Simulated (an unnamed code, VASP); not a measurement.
**Sr3W4: VASP beside the unnamed code**

File INCAR:

```
PREC     = Accurate       # precision mode
ENCUT    = 500            # plane-wave cutoff, eV
EDIFF    = 1E-7           # SCF threshold, eV
ISMEAR   = 0              # smearing method
SIGMA    = 0.1            # smearing width, eV
LREAL    = False          # projectors in reciprocal space
LASPH    = True           # aspherical terms in the spheres
NELM     = 120            # most SCF steps
ALGO     = Normal         # electronic algorithm
ISIF     = 3              # what is computed and relaxed
LWAVE    = False          # write WAVECAR
LCHARG   = False          # write CHGCAR
GGA      = PE             # functional
IBRION   = 2              # ionic algorithm
NSW      = 90             # ionic steps
EDIFFG   = -0.04          # ionic threshold
GGA_COMPAT= False        
NELMIN   = 4
```

KPOINTS

```
Automatic mesh
0
Gamma
  4 4 4
```

The input POSCAR:

```
Sr3W4
1.0
    5.0641089600      0.0000000000      0.0000000000
    0.0000000000      5.0641089600      0.0000000000
    0.0000000000      0.0000000000      5.0641089600
Sr W
3 4
Direct
    0.5000000000      0.5000000000      0.0000000000
    0.0000000000      0.5000000000      0.5000000000
    0.5000000000      0.0000000000      0.5000000000
    0.5000000000      0.5000000000      0.5000000000
    0.5000000000      0.0000000000      0.0000000000
    0.0000000000      0.5000000000      0.0000000000
    0.0000000000      0.0000000000      0.5000000000
```

Input for the unnamed code:

```yaml
crystal:
  lattice:
    - [5.06410896, 0.0, 0.0]
    - [0.0, 5.06410896, 0.0]
    - [0.0, 0.0, 5.06410896]
  atoms:
    - { symbol: Sr, position: [0.5, 0.5, 0.0] }
    - { symbol: Sr, position: [0.0, 0.5, 0.5] }
    - { symbol: Sr, position: [0.5, 0.0, 0.5] }
    - { symbol: W, position: [0.5, 0.5, 0.5] }
    - { symbol: W, position: [0.5, 0.0, 0.0] }
    - { symbol: W, position: [0.0, 0.5, 0.0] }
    - { symbol: W, position: [0.0, 0.0, 0.5] }
basis:
  ecutwfc: 420
kpoints:
  mp_grid: { grid: [4, 4, 4] }
hamiltonian:
  xc: pbe
scf:
  occupations: { method: gaussian, width: 0.1 }
  lower_state_search: "off"
output:
  forces: true
  stress: true
  eigenvalues: true
relax:
  adjacent_minimum: "off"
  f_tol: 0.04
  max_steps: 70
  cell: { stress_tol: 0.4 }
```

Change from the starting cell: species swapped into the W3N4 type (Pm-3m, No. 221).

Alike in both runs: task relaxation of cell and atoms; functional PBE; k mesh 4 × 4 × 4; occupations gaussian, width 0.1 eV; no spin polarisation.

```csv
,VASP,unnamed code
version,VASP 6.6.1,unnamed code
potentials or method,"VASP PAW PBE potentials, release 64 (Sr_sv, W_sv), cutoff 500 eV","scalar-relativistic, plane waves, PAW"
valence electrons in the cell,86,86
```

```csv
,VASP,unnamed code,unnamed code less VASP
"gap on the k mesh at the Fermi level, each at its own relaxed structure (eV)",none,none,-
relaxed volume (Å³/atom),29.20,28.75,-0.449
relaxed cell length with the largest relative difference (Å),5.891,5.860,-0.0303
```

A gap of «none» marks a metal or a gap that the smearing closes.

Neither program's run includes spin-orbit coupling. Noted on VASP's run: the volume moved by over 15 %.

Time and hardware:

|  | VASP | unnamed code |
| --- | --- | --- |
| wall time | not given | 46 s |
| run on | 1 core | 1 thread |
| processor | Intel Xeon Platinum 8488C (Sapphire Rapids) | Intel Xeon Platinum 8259CL (Skylake/Cascade Lake) |
| launch command | `mpirun -np 1 vasp_std > vasp.out` | `dft run input.yaml --threads 1 --pin off --max-ram 2048MiB --backend cpu --events-out ev --progress --plain --runs-dir out` |

Each time is that of a single run on a host shared with other jobs, which can slow it. The unnamed code's time covers its whole relaxation, of 9 steps. The unnamed code was a development build. These times show the scale of the cost.
